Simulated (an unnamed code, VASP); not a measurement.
# MnO in VASP and in the unnamed code

File POSCAR:

```
MnO
1.0
    0.0000000000      2.4365134300      2.4365134300
    2.4365134300      0.0000000000      2.4365134300
    2.4365134300      2.4365134300      0.0000000000
Mn O
1 1
Direct
    0.0000000000      0.0000000000      0.0000000000
    0.2500000000      0.2500000000      0.2500000000
```

Contents of INCAR.step1:

```
PREC = Accurate ; ENCUT = 520
EDIFF = 1E-5 ; ISMEAR = -1
SIGMA = 0.05 ; LREAL = False
LASPH = True ; NELM = 150
ALGO = Normal ; ISIF = 2
LWAVE = True ; LCHARG = False
ISPIN = 2 ; MAGMOM = 4 0
LORBIT = 11 ; LMAXMIX = 4
NBANDS = 20 ; GGA = PE
```

Contents of INCAR.step2:

```
PREC = Accurate ; ENCUT = 520
EDIFF = 1E-6 ; ISMEAR = -1
SIGMA = 0.05 ; LREAL = False
LASPH = True ; NELM = 150
ALGO = Normal ; ISIF = 2
LWAVE = False ; LCHARG = False
ISPIN = 2 ; MAGMOM = 4 0
LORBIT = 11 ; LMAXMIX = 4
GGA = PE ; LHFCALC = True
AEXX = 0.25 ; PRECFOCK = Normal
NBANDS = 20 ; ISTART = 1
```

KPOINTS

```
Automatic mesh
0
Gamma
  5 5 5
```

input

```
crystal:
  lattice:
    - [0.0, 2.43651343, 2.43651343]
    - [2.43651343, 0.0, 2.43651343]
    - [2.43651343, 2.43651343, 0.0]
  atoms:
    - { symbol: Mn, position: [0.0, 0.0, 0.0], spin: 4.0 }
    - { symbol: O, position: [0.25, 0.25, 0.25] }
hamiltonian:
  xc: pbe0
  pseudopotentials: { kind: paw }
magnetization:
  spin_polarized: true
kpoints:
  mp_grid: { grid: [5, 5, 5] }
scf:
  occupations: { method: fermi_dirac, width: 0.05 }
output:
  forces: true
  stress: true
  eigenvalues: true
```

Alike in both runs: task single point; functional PBE0; k mesh 5 × 5 × 5; occupations fermi-dirac, width 0.05 eV; collinear spin.

|  | VASP | unnamed code |
| --- | --- | --- |
| version | VASP 6.6.1 | unnamed code |
| potentials or method | VASP PAW PBE potentials, release 64 (Mn_pv, O) | unnamed-code PAW |
| plane-wave cutoff (eV) | 520 | 420 |
| valence electrons in the cell | 19 | 21 |

VASP gave:

| Item | Value |
| --- | --- |
| gap on the k mesh at the Fermi level (eV) | 1.15 |
| least direct gap on the mesh (eV) | 1.15 |
| pressure (GPa) | -5.6 |
| net moment per atom (μB) | 2.50 |
| size of the moment on the site where the two differ most (μB) | 4.57 |

Problem. What did the unnamed code give for the same quantities?

Solution. gap on the k mesh at the Fermi level (eV): 1.11; least direct gap on the mesh (eV): 1.11; pressure (GPa): -6.0; net moment per atom (μB): 2.50; size of the moment on the site where the two differ most (μB): 4.17.

Site moments also hang on the region over which each program counts them. The functional is the same, so the differences come from potentials, cutoffs and numerics. VASP's potentials hold 19 valence electrons a cell and the unnamed code's 21, so a difference there can come from the potentials and not from the codes.

The k mesh is coarse, so the values compare programs but aren't converged. Noted on the unnamed code's run: the magnetic or orbital state may not be the lowest; odd divisions of the mesh miss points on the zone boundary, where band edges often lie, so the gap on the mesh can be too wide.

Time and hardware:

|  | VASP | unnamed code |
| --- | --- | --- |
| wall time | not given | 61 s |
| run on | 1 core | 2 threads |
| processor | Intel Xeon 6975P-C (Granite Rapids) | AMD EPYC 7R13 (Zen 3) |
| GPUs | none | 1 NVIDIA H100 GPU |
| launch command | `mpirun -np 1 vasp_std > vasp.out` | not recorded |

Each time is that of a single run on a shared host, so it is rough. A time includes anything else that the run computed. The unnamed code was a development build. These times show the scale of the cost.
